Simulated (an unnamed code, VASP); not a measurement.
## CsCl: VASP beside the unnamed code

```
CELL_PARAMETERS angstrom
0.00000 3.59552 3.59552
3.59552 0.00000 3.59552
3.59552 3.59552 0.00000
ATOMIC_POSITIONS crystal
Cs 0.00000 0.00000 0.00000
Cl 0.50000 0.50000 0.50000
```

Alike in both runs: task single point; functional PBE; k mesh 4 × 4 × 4; occupations gaussian, width 0.1 eV; no spin polarisation.

```csv
,VASP,unnamed code
version,VASP 6.6.1,unnamed code
potentials or method,"VASP PAW PBE potentials, release 64 (Cs_sv, Cl), cutoff 500 eV","scalar-relativistic, plane waves, PAW"
valence electrons in the cell,16,16
```

VASP gave:

| Property | Result |
| --- | --- |
| gap on the k mesh at the Fermi level (eV) | 4.70 |
| least direct gap on the mesh (eV) | 4.70 |
| pressure (GPa) | -0.5 |

What did the unnamed code give for the same quantities?

gap on the k mesh at the Fermi level (eV): 4.71; least direct gap on the mesh (eV): 4.71; pressure (GPa): -0.5.

With one functional, cell and mesh, what is left measures potentials, basis and numerics.

Spin-orbit coupling is off throughout.

How long it took:

- unnamed code: 1.1 s of wall time on 1 thread of an AMD EPYC 7R43 (Zen 3), started by `dft run input.yaml --threads 1 --pin off --max-ram 2560MiB --backend cpu --events-out ev --progress --plain --runs-dir out`.

Each time is that of a single run on a shared host, so it is rough. A time includes anything else that the run computed. The unnamed code was a development build. These times show the scale of the cost.
